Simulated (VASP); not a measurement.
# VGe3 (Fm-3m) in VASP: further runs

The runs below take VGe3 through single point, with PBE.

All numbers are computed with VASP 6.6.1; they aren't measurements. Logs are shortened: lines on timing, memory, paths and dates and some standing lists are left out, and cuts for length are marked.

## Step 1: The cell of the first run

The structure is cubic, space group Fm-3m (No. 225). The conventional cell has a = 6.144 Å, b = 6.144 Å, c = 6.144 Å, α = 90.00°, β = 90.00°, γ = 90.00°. Within 3.5 Å of V (site symmetry m-3m) lie 14 Ge at 2.66 to 3.07 Å. Ge (site symmetry m-3m) has 8 Ge at 2.66 Å and 6 V at 3.07 Å within 3.5 Å. Within 3.5 Å of Ge (site symmetry -43m) lie 4 V at 2.66 Å and 10 Ge at 2.66 to 3.07 Å.

## Step 2: Single point, PBE, collinear spin, ferromagnetic start

INCAR

```
SYSTEM = VGe3
PREC = Accurate
ENCUT = 500
EDIFF = 1E-6
ISMEAR = 0
SIGMA = 0.1
LREAL = .FALSE.
LASPH = .TRUE.
NELM = 200
ALGO = Normal
ISIF = 2
LWAVE = .FALSE.
LCHARG = .TRUE.
ISPIN = 2
MAGMOM = 2 0 0 0
LORBIT = 11
LMAXMIX = 4
GGA = PE
LELF = .TRUE.
LVHAR = .TRUE.
NBANDS = 40
GGA_COMPAT = .FALSE.
```

KPOINTS

```
Automatic mesh
0
G
  6 6 6
  0 0 0
```

POSCAR

```
VGe3
1.0
    0.0000000000      3.0720893812      3.0720893812
    3.0720893812      0.0000000000      3.0720893812
    3.0720893812      3.0720893812      0.0000000000
V Ge
1 3
Direct
    0.0000000000      0.0000000000      0.0000000000
    0.5000000000      0.5000000000      0.5000000000
    0.2500000000      0.2500000000      0.2500000000
    0.7500000000      0.7500000000      0.7500000000
```

Potentials or basis: VASP PAW PBE potentials, release 64 (V_sv, Ge_d).

The run is started by

```sh
cat potpaw_PBE.64/V_sv/POTCAR potpaw_PBE.64/Ge_d/POTCAR > POTCAR
mpirun -np 1 vasp_std > vasp.out
```

OUTCAR:

```text
SYSTEM = VGe3
   PREC = Accurate
   ENCUT = 500
   EDIFF = 1E-6
   ISMEAR = 0
   LREAL = .FALSE.
   LASPH = .TRUE.
   NELM = 200
   ISIF = 2
   ISPIN = 2
   LORBIT = 11
   GGA = PE

 ion  position               nearest neighbor table
   1  0.000  0.000  0.000-   3 2.66   4 2.66   4 2.66   4 2.66   4 2.66   3 2.66   3 2.66   3 2.66

   2  0.500  0.500  0.500-   3 2.66   4 2.66   3 2.66   3 2.66   3 2.66   4 2.66   4 2.66   4 2.66

   3  0.250  0.250  0.250-   1 2.66   2 2.66   1 2.66   1 2.66   1 2.66   2 2.66   2 2.66   2 2.66

   4  0.750  0.750  0.750-   1 2.66   2 2.66   2 2.66   2 2.66   2 2.66   1 2.66   1 2.66   1 2.66

  LATTYP: Found a face centered cubic cell.
 ALAT       =     6.1441787624

  Lattice vectors:

 A1 = (   0.0000000000,   3.0720893812,   3.0720893812)
 A2 = (   3.0720893812,   0.0000000000,   3.0720893812)
 A3 = (   3.0720893812,   3.0720893812,   0.0000000000)

Analysis of symmetry for initial positions (statically):
=====================================================================
 Subroutine PRICEL returns:
 Original cell was already a primitive cell.

 Routine SETGRP: Setting up the symmetry group for a
 face centered cubic supercell.

 Subroutine GETGRP returns: Found 48 space group operations
 (whereof 48 operations were pure point group operations)
 out of a pool of 48 trial point group operations.

The static configuration has the point symmetry O_h .

Analysis of symmetry for dynamics (positions and initial velocities):
=====================================================================
 Subroutine PRICEL returns:
 Original cell was already a primitive cell.

 Routine SETGRP: Setting up the symmetry group for a
 face centered cubic supercell.

 Subroutine GETGRP returns: Found 48 space group operations
 (whereof 48 operations were pure point group operations)
 out of a pool of 48 trial point group operations.

The dynamic configuration has the point symmetry O_h .

Analysis of structural, dynamic, and magnetic symmetry:
=====================================================================
 Subroutine PRICEL returns:
 Original cell was already a primitive cell.

 Routine SETGRP: Setting up the symmetry group for a
 face centered cubic supercell.

 Subroutine GETGRP returns: Found 48 space group operations
 (whereof 48 operations were pure point group operations)
 out of a pool of 48 trial point group operations.

The overall configuration has the point symmetry O_h .

 Subroutine INISYM returns: Found 48 space group operations
 (whereof 48 operations are pure point group operations),
 and found     1 'primitive' translations

[... 118 lines left out ...]
   LEPSILON=     F    determine dielectric tensor
   LRPA    =     F    only Hartree local field effects (RPA)
 spin polarized calculation
 Gauss-broadening in eV      SIGMA  =   0.10
  energy-cutoff  :      500.00
  volume of cell :       57.99
 maximum number of plane-waves:      1488
   NGX = 15   NGY = 15   NGZ = 15

 number of electron      54.9999966 magnetization       2.7963881

 Free energy of the ion-electron system (eV)
  ---------------------------------------------------
  ext. energy  EPLUGINS =         0.00000000
  ---------------------------------------------------
  free energy    TOTEN  =       -20.20019577 eV

  energy without entropy =      -20.18123760  energy(sigma->0) =      -20.19071668

 E-fermi :   9.8169     XC(G=0): -12.6039

 val. band max:        9.8141395690   @ k =   0.3333   0.1667   0.0000
 cond. band min:       9.8247954356   @ k =   0.3333   0.1667   0.0000
 fundamental gap:      0.0106558666
 Fermi energy:         9.8169072947

 spin component 1

 k-point     1 :       0.0000    0.0000    0.0000
  band No.  band energies     occupation
      1     -54.8845      1.00000
      2     -28.7976      1.00000
      3     -28.7976      1.00000
      4     -28.7976      1.00000
      5     -15.0844      1.00000
      6     -15.0844      1.00000
[... 661 lines left out ...]
     38      19.9127      0.00000
     39      19.9202      0.00000
 Fermi energy:         9.8169072947

 spin component 2

 k-point     1 :       0.0000    0.0000    0.0000
  band No.  band energies     occupation
      1     -52.8299      1.00000
      2     -26.7554      1.00000
      3     -26.7554      1.00000
      4     -26.7554      1.00000
      5     -15.0769      1.00000
      6     -15.0769      1.00000
[... 661 lines left out ...]
     38      20.3168      0.00000
     39      20.4114      0.00000
 [bands above 39 left out]

------------------------ aborting loop because EDIFF is reached ----------------------------------------

  FORCE on cell =-STRESS in cart. coord.  units (eV):
  Direction    XX          YY          ZZ          XY          YZ          ZX
  --------------------------------------------------------------------------------------
  -------------------------------------------------------------------------------------
  Total        8.6648440      8.6648440      8.6648440     -0.0000000      0.0000000      0.0000000
  in kB      239.4086257    239.4086257    239.4086257     -0.0000000      0.0000000      0.0000000
  external PRESSURE =     239.4086257 kB  Pullay stress =       0.0000000 kB

 VOLUME and BASIS-vectors are now :
 -----------------------------------------------------------------------------
  energy-cutoff  :      500.00
  volume of cell :       57.99
      direct lattice vectors                 reciprocal lattice vectors
     0.000000000  3.072089381  3.072089381    -0.162755681  0.162755681  0.162755681
     3.072089381  0.000000000  3.072089381     0.162755681 -0.162755681  0.162755681
     3.072089381  3.072089381  0.000000000     0.162755681  0.162755681 -0.162755681

 POSITION                                       TOTAL-FORCE (eV/Angst)
 -----------------------------------------------------------------------------------
      0.00000      0.00000      0.00000        -0.000000     -0.000000     -0.000000
      3.07209      3.07209      3.07209        -0.000000     -0.000000     -0.000000
      1.53604      1.53604      1.53604         0.000000     -0.000000     -0.000000
      4.60813      4.60813      4.60813        -0.000000      0.000000      0.000000
 -----------------------------------------------------------------------------------
    total drift:                                0.000000     -0.000000      0.000000

  FREE ENERGIE OF THE ION-ELECTRON SYSTEM (eV)
  ---------------------------------------------------
  free  energy   TOTEN  =       -20.2001957722 eV

  energy  without entropy=      -20.1812375975  energy(sigma->0) =      -20.19071668

 total charge

# of ion       s       p       d       tot
------------------------------------------
    1        2.257   6.157   3.181  11.596
    2        1.260   1.037  10.111  12.408
    3        1.204   1.166  10.087  12.457
    4        1.204   1.166  10.087  12.457
--------------------------------------------------
tot          5.925   9.527  33.466  48.918

 magnetization (x)

# of ion       s       p       d       tot
------------------------------------------
    1        0.031   0.057   2.097   2.185
    2        0.029  -0.004   0.012   0.037
    3       -0.005   0.026   0.027   0.047
    4       -0.005   0.026   0.027   0.047
--------------------------------------------------
tot          0.049   0.104   2.163   2.315
```

OSZICAR:

```text
N       E                     dE             d eps       ncg     rms          rms(c)
DAV:   1     0.509788364647E+03    0.50979E+03   -0.24184E+04  3448   0.365E+03
DAV:   2     0.573946064291E+02   -0.45239E+03   -0.43185E+03  2568   0.774E+02
DAV:   3    -0.185060548473E+02   -0.75901E+02   -0.74538E+02  2760   0.187E+02
[... 41 lines left out ...]
DAV:  45    -0.202001849888E+02   -0.15543E-03   -0.24307E-04  2616   0.886E-02    0.119E-01
DAV:  46    -0.202001806316E+02    0.43572E-05   -0.93581E-06  2296   0.201E-02    0.112E-01
DAV:  47    -0.202001997506E+02   -0.19119E-04   -0.13197E-05  2368   0.299E-02    0.100E-01
DAV:  48    -0.202002035593E+02   -0.38087E-05   -0.86966E-06  2320   0.235E-02    0.842E-02
DAV:  49    -0.202001952521E+02    0.83072E-05   -0.30549E-05  2328   0.225E-02    0.626E-02
DAV:  50    -0.202001957722E+02   -0.52012E-06   -0.52980E-06  2088   0.137E-02
   1 F= -.20200196E+02 E0= -.20190717E+02  d E =-.189582E-01  mag=     2.8027
```

stdout:

```text
POSCAR found type information on POSCAR V Ge
 POSCAR found :  2 types and       4 ions
 scaLAPACK will be used
 LDA part: xc-table for (Slater+PW92), standard interpolation
 POSCAR, INCAR and KPOINTS ok, starting setup
 FFT: planning ... GRIDC
 FFT: planning ... GRID_SOFT
 FFT: planning ... GRID
 WAVECAR not read
 entering main loop
```

It took 94 s on 1 thread of Intel Xeon 6975P-C (Granite Rapids), shared host; peak memory 0.23 GiB.

What came out:

```yaml
Free_energy: -20.2002 eV
Pressure: 23.9 GPa
Net_moment: 2.80 μB per cell
Site_moments: V +2.19; Ge +0.04, +0.05 μB
Valence_electrons_inside_the_program's_atomic_spheres: V 11.60; Ge 12.41, 12.46
```

## Step 3: Single point, PBE, collinear spin, ferromagnetic start

This run uses another cell than the first one, of 17.62 Å³/atom, 1.215 times its volume.

INCAR

```
PREC = Accurate
ENCUT = 500
EDIFF = 1E-6
ISMEAR = 0
SIGMA = 0.1
LREAL = False
LASPH = True
NELM = 200
ALGO = Normal
ISIF = 2
LWAVE = False
LCHARG = False
ISPIN = 2
MAGMOM = 2.31 0 0 0
LORBIT = 11
LMAXMIX = 4
GGA = PE
NBANDS = 40
GGA_COMPAT = False
```

KPOINTS

```
Automatic mesh
0
Gamma
  6 6 6
```

POSCAR

```
VGe3
1.0
    0.0000000000      3.2785563746      3.2785563746
    3.2785563746      0.0000000000      3.2785563746
    3.2785563746      3.2785563746      0.0000000000
V Ge
1 3
Direct
    0.0000000000      0.0000000000      0.0000000000
    0.5000000000      0.5000000000      0.5000000000
    0.2500000000      0.2500000000      0.2500000000
    0.7500000000      0.7500000000      0.7500000000
```

Potentials or basis: VASP PAW PBE potentials, release 64 (V_sv, Ge_d).

The run is started by

```sh
cat potpaw_PBE.64/V_sv/POTCAR potpaw_PBE.64/Ge_d/POTCAR > POTCAR
mpirun -np 1 vasp_std > vasp.out
```

OUTCAR:

```text
PREC = Accurate
   ENCUT = 500
   EDIFF = 1E-6
   ISMEAR = 0
   LREAL = False
   LASPH = True
   NELM = 200
   ISIF = 2
   ISPIN = 2
   LORBIT = 11
   GGA = PE

 ion  position               nearest neighbor table
   1  0.000  0.000  0.000-   4 2.84   4 2.84   3 2.84   3 2.84   4 2.84   3 2.84   4 2.84   3 2.84

   2  0.500  0.500  0.500-   3 2.84   3 2.84   4 2.84   4 2.84   4 2.84   4 2.84   3 2.84   3 2.84

   3  0.250  0.250  0.250-   1 2.84   1 2.84   2 2.84   2 2.84   2 2.84   2 2.84   1 2.84   1 2.84

   4  0.750  0.750  0.750-   2 2.84   2 2.84   1 2.84   1 2.84   2 2.84   1 2.84   2 2.84   1 2.84

  LATTYP: Found a face centered cubic cell.
 ALAT       =     6.5571127492

  Lattice vectors:

 A1 = (   0.0000000000,   3.2785563746,   3.2785563746)
 A2 = (   3.2785563746,   0.0000000000,   3.2785563746)
[... 1540 lines left out ...]
     39      16.8732      0.00000
 [bands above 39 left out]

------------------------ aborting loop because EDIFF is reached ----------------------------------------

  FORCE on cell =-STRESS in cart. coord.  units (eV):
  Direction    XX          YY          ZZ          XY          YZ          ZX
  --------------------------------------------------------------------------------------
  -------------------------------------------------------------------------------------
  Total        0.1355499      0.1355499      0.1355499      0.0000000     -0.0000000      0.0000000
  in kB        3.0812842      3.0812842      3.0812842      0.0000000     -0.0000000      0.0000000
  external PRESSURE =       3.0812842 kB  Pullay stress =       0.0000000 kB

 VOLUME and BASIS-vectors are now :
 -----------------------------------------------------------------------------
  energy-cutoff  :      500.00
  volume of cell :       70.48
      direct lattice vectors                 reciprocal lattice vectors
     0.000000000  3.278556375  3.278556375    -0.152506147  0.152506147  0.152506147
     3.278556375  0.000000000  3.278556375     0.152506147 -0.152506147  0.152506147
     3.278556375  3.278556375  0.000000000     0.152506147  0.152506147 -0.152506147

 POSITION                                       TOTAL-FORCE (eV/Angst)
 -----------------------------------------------------------------------------------
      0.00000      0.00000      0.00000         0.000000     -0.000000      0.000000
      3.27856      3.27856      3.27856         0.000000     -0.000000      0.000000
      1.63928      1.63928      1.63928        -0.000000     -0.000000     -0.000000
      4.91783      4.91783      4.91783        -0.000000      0.000000      0.000000
 -----------------------------------------------------------------------------------
    total drift:                                0.000000      0.000000      0.000000

  FREE ENERGIE OF THE ION-ELECTRON SYSTEM (eV)
  ---------------------------------------------------
  free  energy   TOTEN  =       -21.0212132385 eV

  energy  without entropy=      -21.0011189381  energy(sigma->0) =      -21.01116609

 total charge

# of ion       s       p       d       tot
------------------------------------------
    1        2.212   6.104   3.063  11.379
    2        1.285   0.884  10.046  12.215
    3        1.218   1.015  10.030  12.263
    4        1.218   1.015  10.030  12.263
--------------------------------------------------
tot          5.932   9.019  33.168  48.120

 magnetization (x)

# of ion       s       p       d       tot
------------------------------------------
    1        0.043   0.046   2.413   2.501
    2        0.020  -0.010   0.006   0.017
    3       -0.009   0.017   0.019   0.028
    4       -0.009   0.017   0.019   0.028
--------------------------------------------------
tot          0.045   0.070   2.458   2.573
```

OSZICAR:

```text
N       E                     dE             d eps       ncg     rms          rms(c)
DAV:   1     0.543954891166E+03    0.54395E+03   -0.24447E+04  3328   0.352E+03
DAV:   2     0.640278243264E+02   -0.47993E+03   -0.45871E+03  2560   0.808E+02
DAV:   3    -0.187249492722E+02   -0.82753E+02   -0.80975E+02  2840   0.191E+02
DAV:   4    -0.229185456099E+02   -0.41936E+01   -0.41841E+01  2872   0.486E+01
DAV:   5    -0.230051280353E+02   -0.86582E-01   -0.86578E-01  2864   0.842E+00    0.167E+01
DAV:   6    -0.303548757731E+02   -0.73497E+01   -0.78034E+01  2624   0.291E+01    0.328E+01
DAV:   7    -0.209937678154E+02    0.93611E+01   -0.92066E+01  2616   0.315E+01    0.682E+00
DAV:   8    -0.207859674205E+02    0.20780E+00   -0.15629E+00  2688   0.489E+00    0.306E+00
DAV:   9    -0.208116818424E+02   -0.25714E-01   -0.39523E-01  2832   0.192E+00    0.324E+00
DAV:  10    -0.209447398621E+02   -0.13306E+00   -0.15799E-01  2784   0.122E+00    0.275E+00
DAV:  11    -0.209678415866E+02   -0.23102E-01   -0.11231E-02  3176   0.352E-01    0.231E+00
DAV:  12    -0.210188746960E+02   -0.51033E-01   -0.12051E-01  2864   0.118E+00    0.875E-01
DAV:  13    -0.210211535813E+02   -0.22789E-02   -0.12624E-02  3032   0.478E-01    0.368E-01
DAV:  14    -0.210211783928E+02   -0.24812E-04   -0.48738E-03  3008   0.295E-01    0.862E-02
DAV:  15    -0.210211605012E+02    0.17892E-04   -0.41282E-04  3000   0.107E-01    0.534E-02
DAV:  16    -0.210212078243E+02   -0.47323E-04   -0.11943E-04  2840   0.724E-02    0.202E-02
DAV:  17    -0.210212126686E+02   -0.48444E-05   -0.84493E-06  2752   0.267E-02    0.106E-02
DAV:  18    -0.210212132385E+02   -0.56992E-06   -0.43363E-06  2000   0.786E-03
   1 F= -.21021213E+02 E0= -.21011166E+02  d E =-.200943E-01  mag=     3.1793
```

Wall time 48 s (1 thread of Intel Xeon 6975P-C (Granite Rapids), shared host); peak memory 0.26 GiB.

What came out:

| Quantity | Value |
| --- | --- |
| Free energy | -21.0212 eV |
| Pressure | 0.3 GPa |
| Net moment | 3.18 μB per cell |
| Site moments | V +2.50; Ge +0.02, +0.03 μB |
| Valence electrons inside the program's atomic spheres | V 11.38; Ge 12.21, 12.26 |
